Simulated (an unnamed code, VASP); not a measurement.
## Two plane-wave programs on K3S2

File INCAR:

```
PREC = Accurate
ENCUT = 600
EDIFF = 1E-6
ISMEAR = 0
SIGMA = 0.1
LREAL = F
LASPH = T
NELM = 80
ALGO = Normal
ISIF = 3
LWAVE = F
LCHARG = F
GGA = PE
IBRION = 2
NSW = 90
EDIFFG = -0.04
```

File KPOINTS:

```
Automatic mesh
0
Gamma
  3 3 3
```

POSCAR

```
K3S2
1.0
    3.6616072344      2.1140299224      6.6646750323
   -3.6616072344      2.1140299224      6.6646750323
    0.0000000000     -4.2280598450      6.6646750323
K S
6 4
Direct
    0.0562500000      0.4437500000      0.7500000000
    0.7500000000      0.0562500000      0.4437500000
    0.4437500000      0.7500000000      0.0562500000
    0.9437500000      0.5562500000      0.2500000000
    0.2500000000      0.9437500000      0.5562500000
    0.5562500000      0.2500000000      0.9437500000
    0.8521800000      0.8521800000      0.8521800000
    0.6478200000      0.6478200000      0.6478200000
    0.1478200000      0.1478200000      0.1478200000
    0.3521800000      0.3521800000      0.3521800000
```

Input for the unnamed code:

```yaml
crystal:
  lattice:
    - [3.6616072344, 2.1140299224, 6.6646750323]
    - [-3.6616072344, 2.1140299224, 6.6646750323]
    - [0.0, -4.228059845, 6.6646750323]
  atoms:
    - { symbol: K, position: [0.05625, 0.44375, 0.75] }
    - { symbol: K, position: [0.75, 0.05625, 0.44375] }
    - { symbol: K, position: [0.44375, 0.75, 0.05625] }
    - { symbol: K, position: [0.94375, 0.55625, 0.25] }
    - { symbol: K, position: [0.25, 0.94375, 0.55625] }
    - { symbol: K, position: [0.55625, 0.25, 0.94375] }
    - { symbol: S, position: [0.85218, 0.85218, 0.85218] }
    - { symbol: S, position: [0.64782, 0.64782, 0.64782] }
    - { symbol: S, position: [0.14782, 0.14782, 0.14782] }
    - { symbol: S, position: [0.35218, 0.35218, 0.35218] }
basis:
  ecutwfc: 420
kpoints:
  mp_grid: { grid: [3, 3, 3] }
hamiltonian:
  xc: pbe
scf:
  occupations: { method: gaussian, width: 0.1 }
  lower_state_search: "off"
output:
  forces: true
  stress: true
  eigenvalues: true
relax:
  adjacent_minimum: "off"
  f_tol: 0.04
  max_steps: 70
  cell: { stress_tol: 0.4 }
```

Alike in both runs: task relaxation of cell and atoms; functional PBE; k mesh 3 × 3 × 3; occupations gaussian, width 0.1 eV; no spin polarisation.

|  | VASP | unnamed code |
| --- | --- | --- |
| version | VASP 6.6.1 | unnamed code |
| potentials or method | VASP PAW PBE potentials, release 64 (K_sv, S), cutoff 600 eV | scalar-relativistic, plane waves, PAW |
| valence electrons in the cell | 78 | 78 |

```csv
,VASP,unnamed code,unnamed code less VASP
"gap on the k mesh at the Fermi level, each at its own relaxed structure (eV)",none,none,-
relaxed volume (Å³/atom),39.21,39.12,-0.085
relaxed length of the cell vector where the two differ most in proportion (Å),8.435,8.484,+0.0495
```

A gap of «none» marks a metal or a gap that the smearing closes.

Noted on VASP's run: the volume moved by over 15 %.

Time and hardware:

|  | unnamed code | VASP |
| --- | --- | --- |
| wall time | 39 s | not given |
| run on | 1 thread | 1 core |
| processor | Intel Xeon Platinum 8488C (Sapphire Rapids) | Intel Xeon 8259CL |
| launch command | `dft run input.yaml --threads 1 --pin off --max-ram 2560MiB --backend cpu --events-out ev --progress --plain --runs-dir out` | `mpirun -np 1 vasp_std > vasp.out` |

Each time is that of a single run on a host shared with other jobs, which can slow it. The unnamed code's time covers its whole relaxation, of 5 steps. The unnamed code was a development build. These times show the scale of the cost.
